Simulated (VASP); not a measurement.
# SiC (P6_3mc) in VASP: notebook

Runs on SiC. Level: PBE+D3(BJ). Tasks: single point, relaxation of cell and atoms.

Everything below comes from runs of VASP 6.6.1. Logs are shortened: lines on timing, memory, paths and dates and some standing lists are left out, and cuts for length are marked.

### Step 1. The cell of the first run

Symmetry: P6_3mc, No. 186, hexagonal system. The conventional cell has a = 3.095 Å, b = 3.095 Å, c = 15.170 Å, α = 90.00°, β = 90.00°, γ = 120.00°. Si (site symmetry 3m) has 4 C at 1.90 Å within 2.5 Å. Si (site symmetry 3m) has 4 C at 1.90 Å within 2.5 Å. Within 2.5 Å of Si (site symmetry 3m) lie 4 C at 1.90 Å. Within 2.5 Å of C (site symmetry 3m) lie 4 Si at 1.90 Å. C (site symmetry 3m) has 4 Si at 1.90 Å within 2.5 Å. Within 2.5 Å of C (site symmetry 3m) lie 4 Si at 1.90 Å.

### Step 2. Single point, PBE+D3(BJ)

Input file INCAR:

```
PREC = Accurate
ENCUT = 600
EDIFF = 1E-6
ISMEAR = 0
SIGMA = 0.1
LREAL = F
LASPH = T
NELM = 120
ALGO = Normal
ISIF = 2
LWAVE = F
LCHARG = T
GGA = PE
IVDW = 12
LELF = T
LVHAR = T
NBANDS = 36
GGA_COMPAT = F
```

Input file KPOINTS:

```
regular mesh
0
Gamma
  6 6 2
```

Input file POSCAR:

```
SiC
1.0
    3.0950000000      0.0000000000      0.0000000000
   -1.5475000000      2.6803486247      0.0000000000
    0.0000000000      0.0000000000     15.1700000000
Si C
6 6
Direct
    0.0000000000      0.0000000000      0.1250000000
    0.0000000000      0.0000000000      0.6250000000
    0.3333333333      0.6666666667      0.2917000000
    0.6666666667      0.3333333333      0.7917000000
    0.3333333333      0.6666666667      0.9583000000
    0.6666666667      0.3333333333      0.4583000000
    0.0000000000      0.0000000000      0.0000000000
    0.0000000000      0.0000000000      0.5000000000
    0.3333333333      0.6666666667      0.1667000000
    0.6666666667      0.3333333333      0.6667000000
    0.3333333333      0.6666666667      0.8333000000
    0.6666666667      0.3333333333      0.3333000000
```

Potentials or basis: VASP PAW PBE potentials, release 64 (Si, C).

Run with:

```
> cat potpaw_PBE.64/Si/POTCAR potpaw_PBE.64/C/POTCAR > POTCAR
> mpirun -np 1 vasp_std > vasp.out
```

OUTCAR:

```text
PREC = Accurate
   ENCUT = 600
   EDIFF = 1E-6
   ISMEAR = 0
   LREAL = F
   LASPH = T
   NELM = 120
   ISIF = 2
   GGA = PE
   IVDW = 12
 IVDW          = 12

 ion  position               nearest neighbor table
   1  0.000  0.000  0.125-   9 1.90   9 1.90   9 1.90   7 1.90   5 3.10   3 3.10   3 3.10   5 3.10
                             5 3.10   3 3.10
   2  0.000  0.000  0.625-  10 1.90  10 1.90  10 1.90   8 1.90   6 3.10   4 3.10   6 3.10   4 3.10
                             4 3.10   6 3.10
   3  0.333  0.667  0.292-  12 1.90  12 1.90  12 1.90   9 1.90   6 3.10   6 3.10   6 3.10   1 3.10
                             1 3.10   1 3.10
   4  0.667  0.333  0.792-  11 1.90  11 1.90  11 1.90  10 1.90   5 3.10   5 3.10   5 3.10   2 3.10
                             2 3.10   2 3.10
   5  0.333  0.667  0.958-   7 1.90   7 1.90   7 1.90  11 1.90   4 3.10   4 3.10   4 3.10   1 3.10
                             1 3.10   1 3.10
   6  0.667  0.333  0.458-   8 1.90   8 1.90   8 1.90  12 1.90   3 3.10   3 3.10   3 3.10   2 3.10
                             2 3.10   2 3.10
   7  0.000  0.000  0.000-   5 1.90   5 1.90   5 1.90   1 1.90
   8  0.000  0.000  0.500-   6 1.90   6 1.90   6 1.90   2 1.90
   9  0.333  0.667  0.167-   1 1.90   1 1.90   1 1.90   3 1.90
  10  0.667  0.333  0.667-   2 1.90   2 1.90   2 1.90   4 1.90
  11  0.333  0.667  0.833-   4 1.90   4 1.90   4 1.90   5 1.90
  12  0.667  0.333  0.333-   3 1.90   3 1.90   3 1.90   6 1.90

  LATTYP: Found a hexagonal cell.
 ALAT       =     3.0950000000
 C/A-ratio  =     4.9014539580

  Lattice vectors:

 A1 = (   3.0950000000,   0.0000000000,   0.0000000000)
 A2 = (  -1.5475000000,   2.6803486247,   0.0000000000)
 A3 = (   0.0000000000,   0.0000000000,  15.1700000000)

Analysis of symmetry for initial positions (statically):
=====================================================================
 Subroutine PRICEL returns:
 Original cell was already a primitive cell.

 Routine SETGRP: Setting up the symmetry group for a
 hexagonal supercell.

 Subroutine GETGRP returns: Found 12 space group operations
 (whereof  6 operations were pure point group operations)
 out of a pool of 24 trial point group operations.

The static configuration has the point symmetry C_3v.
 The point group associated with its full space group is C_6v.

Analysis of symmetry for dynamics (positions and initial velocities):
=====================================================================
 Subroutine PRICEL returns:
 Original cell was already a primitive cell.

 Routine SETGRP: Setting up the symmetry group for a
 hexagonal supercell.

 Subroutine GETGRP returns: Found 12 space group operations
 (whereof  6 operations were pure point group operations)
 out of a pool of 24 trial point group operations.

The dynamic configuration has the point symmetry C_3v.
 The point group associated with its full space group is C_6v.

 Subroutine INISYM returns: Found 12 space group operations
 (whereof  6 operations are pure point group operations),
 and found     1 'primitive' translations

----------------------------------------------------------------------------------------

                                     Primitive cell

  volume of cell :     125.8455

  direct lattice vectors                    reciprocal lattice vectors
     3.095000000  0.000000000  0.000000000     0.323101777  0.186542898  0.000000000
    -1.547500000  2.680348625  0.000000000     0.000000000  0.373085796  0.000000000
     0.000000000  0.000000000 15.170000000     0.000000000  0.000000000  0.065919578

  length of vectors
     3.095000000  3.095000000 15.170000000     0.373085796  0.373085796  0.065919578

  position of ions in fractional coordinates (direct lattice)
     0.000000000  0.000000000  0.125000000
     0.000000000  0.000000000  0.625000000
     0.333333333  0.666666667  0.291700000
     0.666666667  0.333333333  0.791700000
     0.333333333  0.666666667  0.958300000
     0.666666667  0.333333333  0.458300000
     0.000000000  0.000000000  0.000000000
     0.000000000  0.000000000  0.500000000
     0.333333333  0.666666667  0.166700000
     0.666666667  0.333333333  0.666700000
     0.333333333  0.666666667  0.833300000
     0.666666667  0.333333333  0.333300000

  ion indices of the primitive-cell ions
   primitive index   ion index
                 1           1
                 2           2
                 3           3
                 4           4
                 5           5
                 6           6
                 7           7
                 8           8
                 9           9
                10          10
                11          11
                12          12

----------------------------------------------------------------------------------------

 KPOINTS: regular mesh

Automatic generation of k-mesh.
 Grid dimensions read from file:
 generate k-points for:    6    6    2

 Generating k-lattice:

[... 42 lines left out ...]
   ISTART =      0    job   : 0-new  1-cont  2-samecut
   ICHARG =      2    charge: 1-file 2-atom 10-const
   ISPIN  =      1    spin polarized calculation?
   LNONCOLLINEAR =      F non collinear calculations
   LSORBIT =      F    spin-orbit coupling
   LASPH  =      T    aspherical Exc in radial PAW
   ENCUT  =  600.0 eV  44.10 Ry    6.64 a.u.   6.18  6.18 30.30*2*pi/ulx,y,z
   NELM   =    120;   NELMIN=  2; NELMDL= -5     # of ELM steps
   EDIFF  = 0.1E-05   stopping-criterion for ELM
   LREAL  =      F    real-space projection
[... 7 lines left out ...]
   TEBEG  =    0.0;   TEEND  =   0.0 temperature during run
   PSTRESS=    0.0 pullay stress
   NELECT =      48.0000    total number of electrons
   NUPDOWN=      -1.0000    fix difference up-down
   EMIN   =  10.00;   EMAX   =-10.00  energy-range for DOS
   EFERMI =   0.00;   METHOD = LEGACY
   ISMEAR =     0;   SIGMA  =   0.10  broadening in eV -4-tet -1-fermi 0-gaus
   EFERMI_NEDOS =   21; number of points for ismear=-14 and -15
   IALGO  =     38    algorithm
   IMIX   =      4    mixing-type and parameters
     AMIX     =   0.40;   BMIX     =  1.00
     AMIX_MAG =   1.60;   BMIX_MAG =  1.00
  volume/ion in A,a.u.               =      10.49        70.77
  Fermi-wavevector in a.u.,A,eV,Ry     =   1.187252  2.243580 19.178312  1.409566
  Thomas-Fermi vector in A             =   2.323407
   LORBIT       =      0    0 simple, 1 ext, 2 COOP (PROOUT), +10 PAW based schemes
   GGA     = PE    functional components
   LHFCALC =     F    Hartree Fock is set to
   AEXX    =    0.0000 exact exchange contribution
   IVDW    =    12    specifies the selected vdW correction
   LEPSILON=     F    determine dielectric tensor
   LRPA    =     F    only Hartree local field effects (RPA)
 non-spin polarized calculation
 Gauss-broadening in eV      SIGMA  =   0.10
  energy-cutoff  :      600.00
  volume of cell :      125.85
 maximum number of plane-waves:      4225
 NGX is ok and might be reduce to    28

 number of electron      47.9999999 magnetization

 Free energy of the ion-electron system (eV)
  ---------------------------------------------------
  ext. energy  EPLUGINS =         0.00000000
  ---------------------------------------------------
  free energy    TOTEN  =       -90.34860818 eV

  energy without entropy =      -90.34860818  energy(sigma->0) =      -90.34860818

 E-fermi :   8.5108     XC(G=0): -11.2942

 val. band max:        8.0080235660   @ k =   0.0000   0.0000   0.0000
 cond. band min:      10.0289373268   @ k =   0.5000   0.0000   0.0000
 fundamental gap:      2.0209137608
 Fermi energy:         8.5107523161

 k-point     1 :       0.0000    0.0000    0.0000
  band No.  band energies     occupation
      1      -7.3473      2.00000
      2      -6.8350      2.00000
      3      -6.7902      2.00000
      4      -5.3168      2.00000
      5      -5.2844      2.00000
      6      -3.8194      2.00000
[... 28 lines left out ...]
     35      15.2890      0.00000
     36      15.3710      0.00000
[... 476 lines left out ...]
      6      -2.7026      2.00000
[... 28 lines left out ...]
     35      17.1733      0.00000
     36      17.1733      0.00000

------------------------ aborting loop because EDIFF is reached ----------------------------------------

 Edisp (eV)   -3.56267

 E8    (eV) :    -1.3386

  FORCE on cell =-STRESS in cart. coord.  units (eV):
  Direction    XX          YY          ZZ          XY          YZ          ZX
  --------------------------------------------------------------------------------------
  -------------------------------------------------------------------------------------
  Total      -3.68959    -3.68959    -3.18495     0.00000     0.00000     0.00000
  in kB     -46.97335   -46.97335   -40.54863     0.00000     0.00000     0.00000
  external pressure =      -44.83 kB  Pullay stress =        0.00 kB

 VOLUME and BASIS-vectors are now :
 -----------------------------------------------------------------------------
  energy-cutoff  :      600.00
  volume of cell :      125.85
      direct lattice vectors                 reciprocal lattice vectors
     3.095000000  0.000000000  0.000000000     0.323101777  0.186542898  0.000000000
    -1.547500000  2.680348625  0.000000000     0.000000000  0.373085796  0.000000000
     0.000000000  0.000000000 15.170000000     0.000000000  0.000000000  0.065919578

 POSITION                                       TOTAL-FORCE (eV/Angst)
 -----------------------------------------------------------------------------------
      0.00000      0.00000      1.89625        -0.000000     -0.000000      0.047167
      0.00000      0.00000      9.48125        -0.000000      0.000000      0.047167
     -0.00000      1.78690      4.42509        -0.000000     -0.000000      0.028947
      1.54750      0.89345     12.01009         0.000000     -0.000000      0.028947
     -0.00000      1.78690     14.53741        -0.000000     -0.000000      0.058089
      1.54750      0.89345      6.95241         0.000000     -0.000000      0.058089
      0.00000      0.00000      0.00000        -0.000000     -0.000000     -0.146841
      0.00000      0.00000      7.58500        -0.000000      0.000000     -0.146841
     -0.00000      1.78690      2.52884         0.000000     -0.000000      0.031026
      1.54750      0.89345     10.11384        -0.000000      0.000000      0.031026
     -0.00000      1.78690     12.64116        -0.000000     -0.000000     -0.018388
      1.54750      0.89345      5.05616        -0.000000      0.000000     -0.018388
 -----------------------------------------------------------------------------------
    total drift:                                0.000000      0.000000     -0.000642

  FREE ENERGIE OF THE ION-ELECTRON SYSTEM (eV)
  ---------------------------------------------------
  free  energy   TOTEN  =       -93.9112768623 eV

  energy  without entropy=      -93.9112768623  energy(sigma->0) =      -93.91127686
```

It took 2.3 min on 1 thread of Oxide Virtual Turin-like, shared host; peak memory 0.28 GiB.

What came out:

* Free energy: -93.9113 eV
* Pressure: -4.5 GPa
* Largest force: 0.147 eV/Å
* Band gap on the k mesh: 2.02 eV (least direct gap 3.11 eV)
* Dispersion energy per atom: -0.297 eV

Forces in eV/Å, atoms in the order of the input:
```
Si   0.000  0.000  0.047
Si   0.000  0.000  0.047
Si   0.000  0.000  0.029
Si   0.000  0.000  0.029
Si   0.000  0.000  0.058
Si   0.000  0.000  0.058
C    0.000  0.000 -0.147
C    0.000  0.000 -0.147
C    0.000  0.000  0.031
C    0.000  0.000  0.031
C    0.000  0.000 -0.018
C    0.000  0.000 -0.018
```

Stress tensor (GPa, compression positive):
```
-4.70  0.00  0.00
 0.00 -4.70  0.00
 0.00  0.00 -4.05
```

Levels at points of the mesh, in eV from the valence-band top:
```
           k point  band 21  band 22  band 23  band 24  band 25  band 26  band 27  band 28
(0.00, 0.00, 0.00)    -0.30    -0.05     0.00     0.00     5.04     5.21     5.62     6.13
(0.50, 0.00, 0.00)    -1.80    -1.77    -1.66    -1.09     2.02     2.20     3.18     3.87
(0.00, 0.00, 0.50)    -0.10    -0.10    -0.10    -0.10     5.11     5.11     5.85     5.85
(0.50, 0.00, 0.50)    -1.71    -1.71    -1.30    -1.30     2.06     2.06     3.41     3.41
```

Caveat: the cell stands under tension.

### Step 3. Single point, PBE+D3(BJ)

This run uses another cell than the first one, of 10.28 Å³/atom.

Input file INCAR:

```
PREC = Accurate
ENCUT = 600
EDIFF = 1E-6
ISMEAR = 0
SIGMA = 0.02
LREAL = False
LASPH = True
NELM = 120
ALGO = Normal
ISIF = 2
LWAVE = False
LCHARG = True
GGA = PE
IVDW = 12
LELF = True
LVHAR = True
NBANDS = 36
GGA_COMPAT = False
```

Input file KPOINTS:

```
regular mesh
0
Gamma
  12 12 2
```

Input file POSCAR:

```
SiC
1.0
    3.0731298471      0.0000000000      0.0000000000
   -1.5365649235      2.6614085167      0.0000000000
    0.0000000000      0.0000000000     15.0787140651
Si C
6 6
Direct
    0.0000000000      0.0000000000      0.1250286813
    0.0000000000      0.0000000000      0.6250286813
    0.3333333333      0.6666666667      0.2918192884
    0.6666666667      0.3333333333      0.7918192884
    0.3333333333      0.6666666667      0.9583136193
    0.6666666667      0.3333333333      0.4583136193
    0.0000000000      0.0000000000     -0.0003071497
    0.0000000000      0.0000000000      0.4996928503
    0.3333333333      0.6666666667      0.1668273365
    0.6666666667      0.3333333333      0.6668273365
    0.3333333333      0.6666666667      0.8333182242
    0.6666666667      0.3333333333      0.3333182242
```

Potentials or basis: VASP PAW PBE potentials, release 64 (Si, C).

Run with:

```
> cat potpaw_PBE.64/Si/POTCAR potpaw_PBE.64/C/POTCAR > POTCAR
> mpirun -np 1 vasp_std > vasp.out
```

Wall time 3.5 min (1 thread of Oxide Virtual Turin-like, shared host); peak memory 0.34 GiB.

It converged, with:

```yaml
Free_energy: -93.9795 eV
Pressure: -0.2 GPa
Band_gap_on_the_k_mesh: 2.02 eV (least direct gap 3.12 eV)
Dispersion_energy_per_atom: -0.303 eV
```

Levels at points of the mesh, in eV from the valence-band top:
```tsv
k point	band 21	band 22	band 23	band 24	band 25	band 26	band 27	band 28
(0.00, 0.00, 0.00)	-0.30	-0.04	0.00	0.00	5.24	5.41	5.82	6.33
(0.50, 0.00, 0.00)	-1.82	-1.79	-1.67	-1.10	2.02	2.22	3.23	3.91
(0.00, 0.00, 0.50)	-0.10	-0.10	-0.10	-0.10	5.30	5.30	6.05	6.05
(0.50, 0.00, 0.50)	-1.72	-1.72	-1.31	-1.31	2.07	2.07	3.45	3.45
```

A k mesh can miss the band edges.

### Step 4. Relaxation of cell and atoms, PBE+D3(BJ)

Input file INCAR:

```
SYSTEM = SiC
PREC = Accurate ; ENCUT = 600
EDIFF = 1E-7 ; ISMEAR = 0
SIGMA = 0.02 ; LREAL = .False.
LASPH = .True. ; NELM = 120
ALGO = Normal ; ISIF = 3
LWAVE = .False. ; LCHARG = .False.
GGA = PE ; IVDW = 12
IBRION = 2 ; NSW = 100
EDIFFG = -0.002 ; GGA_COMPAT = .False.
NELMIN = 4
```

Input file KPOINTS:

```
Automatic mesh
0
Gamma
  12 12 2
  0 0 0
```

Input file POSCAR:

```
SiC
1.0
    3.0950000000      0.0000000000      0.0000000000
   -1.5475000000      2.6803486247      0.0000000000
    0.0000000000      0.0000000000     15.1700000000
Si C
6 6
Direct
    0.0000000000      0.0000000000      0.1250000000
    0.0000000000      0.0000000000      0.6250000000
    0.3333333333      0.6666666667      0.2917000000
    0.6666666667      0.3333333333      0.7917000000
    0.3333333333      0.6666666667      0.9583000000
    0.6666666667      0.3333333333      0.4583000000
    0.0000000000      0.0000000000      0.0000000000
    0.0000000000      0.0000000000      0.5000000000
    0.3333333333      0.6666666667      0.1667000000
    0.6666666667      0.3333333333      0.6667000000
    0.3333333333      0.6666666667      0.8333000000
    0.6666666667      0.3333333333      0.3333000000
```

Run with:

```
> cat potpaw_PBE.64/Si/POTCAR potpaw_PBE.64/C/POTCAR > POTCAR
> mpirun -np 1 vasp_std > vasp.out
```

Wall time 20 min (1 thread of Oxide Virtual Turin-like, shared host); peak memory 0.38 GiB.

Results (log left out):

| Quantity | Value |
| --- | --- |
| Free energy | -93.9823 eV |
| Relaxed volume | 10.27 Å³/atom |
| Relaxed cell | a = 3.072 Å, b = 3.072 Å, c = 15.074 Å, α = 90.00°, β = 90.00°, γ = 120.00° |
| Space group after relaxing (to 0.1 Å) | P6_3mc (No. 186) |
| Energy gained by relaxing | 3.2 meV/atom |
| Ionic steps | 9 |
| Pressure after relaxing | 0.0 GPa |
| Band gap on the k mesh | 2.02 eV (least direct gap 3.12 eV) |
| Dispersion energy per atom | -0.303 eV |

Step by step:
```csv
step,energy change (eV),largest force (eV/Å),pressure (GPa),volume (Å³)
1,0.0000,0.1415,-4.50,125.85
2,0.0029,0.1202,5.02,120.56
3,-0.0387,0.0268,-0.01,123.21
4,-0.0387,0.0285,0.08,123.16
5,-0.0388,0.0146,0.10,123.15
6,-0.0388,0.0152,0.10,123.15
7,-0.0388,0.0073,-0.08,123.25
8,-0.0388,0.0026,0.00,123.21
9,-0.0388,0.0017,-0.01,123.21
```

Final structure:
```
CELL_PARAMETERS angstrom
3.07216 0.00000 0.00000
-1.53608 2.66056 0.00000
0.00000 0.00000 15.07399
ATOMIC_POSITIONS crystal
Si 0.00000 0.00000 0.12503
Si 0.00000 0.00000 0.62503
Si 0.33333 0.66667 0.29182
Si 0.66667 0.33333 0.79182
Si 0.33333 0.66667 0.95831
Si 0.66667 0.33333 0.45831
C 0.00000 0.00000 0.99970
C 0.00000 0.00000 0.49970
C 0.33333 0.66667 0.16683
C 0.66667 0.33333 0.66683
C 0.33333 0.66667 0.83332
C 0.66667 0.33333 0.33332
```

Levels at points of the mesh, in eV from the valence-band top:
| k point | band 20 | band 21 | band 22 | band 23 | band 24 | band 25 | band 26 | band 27 | band 28 | band 29 |
| --- | --- | --- | --- | --- | --- | --- | --- | --- | --- | --- |
| (0.00, 0.00, 0.00) | -0.30 | -0.30 | -0.04 | 0.00 | 0.00 | 5.25 | 5.42 | 5.83 | 6.34 | 6.39 |
| (0.50, 0.00, 0.00) | -2.26 | -1.82 | -1.79 | -1.67 | -1.10 | 2.02 | 2.22 | 3.23 | 3.91 | 4.61 |
| (0.00, 0.00, 0.50) | -0.64 | -0.10 | -0.10 | -0.10 | -0.10 | 5.31 | 5.31 | 6.06 | 6.06 | 6.74 |
| (0.50, 0.00, 0.50) | -2.36 | -1.72 | -1.72 | -1.31 | -1.31 | 2.07 | 2.07 | 3.45 | 3.45 | 4.86 |

A k mesh can miss the band edges. As with any semilocal functional, this PBE gap is likely too small.

### Step 5. The runs side by side

```csv
task,cell,k mesh,smearing,gap on the mesh (eV),pressure (GPa)
single point,"a = 3.095, b = 3.095, c = 15.170 Å, angles 90.0, 90.0, 120.0°, 12 atoms, atomic positions A",6 × 6 × 2,gaussian 0.1 eV,2.02,-4.5
single point,"a = 3.073, b = 3.073, c = 15.079 Å, angles 90.0, 90.0, 120.0°, 12 atoms, atomic positions B",12 × 12 × 2,gaussian 0.02 eV,2.02,-0.2
relaxation of cell and atoms,"relaxed from a = 3.095, b = 3.095, c = 15.170 Å, angles 90.0, 90.0, 120.0°, 12 atoms, atomic positions A",12 × 12 × 2,gaussian 0.02 eV,2.02,0.0
```

Alike in all rows: level PBE+D3(BJ); potentials or basis VASP PAW PBE potentials, release 64 (Si, C); no spin polarisation; cutoff (eV) 600.

Caveats: the cell stands under tension (at least some runs).

Absolute energies hang on the potentials; compare differences alone.
